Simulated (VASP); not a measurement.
A run of VASP 6.6.1:

File INCAR:

```
ALGO = Normal
EDIFF = 1E-6
ENCUT = 500
GGA = PE
GGA_COMPAT = False
ISIF = 2
ISMEAR = -1
LASPH = True
LCHARG = False
LREAL = False
LWAVE = False
NBANDS = 36
NELM = 120
PREC = Accurate
SIGMA = 0.0144
```

KPOINTS

```
Automatic mesh
0
Gamma
  3 3 5
  0.5 0.5 0.5
```

The input POSCAR:

```
GeTeI
1.0
    7.4181190000      0.0000000000      0.0000000000
    0.4009120000      5.8454190000      3.8525610000
   -1.1545220000     -0.9953410000      3.8525610000
Ge Te I
2 2 2
Direct
    0.7533700000      0.5150700000      0.6191300000
    0.2466300000      0.4849300000      0.3808700000
    0.0944500000      0.2535200000      0.9204800000
    0.9055500000      0.7464800000      0.0795200000
    0.6364700000      0.2003600000      0.2180400000
    0.3635300000      0.7996400000      0.7819600000
```

Potentials or basis: VASP PAW PBE potentials, release 64 (Ge_d, Te, I).

The run is started by

```sh
$ cat potpaw_PBE.64/Ge_d/POTCAR potpaw_PBE.64/Te/POTCAR potpaw_PBE.64/I/POTCAR > POTCAR
$ mpirun -np 1 vasp_std > vasp.out
```

Hardware: 1 thread of Intel(R) Xeon(R) Processor (Emerald Rapids), on a shared host.

Task: Estimate the wall time of this run.

Result: Run time: 2.1 min on 1 thread of Intel(R) Xeon(R) Processor (Emerald Rapids), with other jobs on the host, peak memory 0.37 GiB. Counts: scf iterations 12, k points 23.
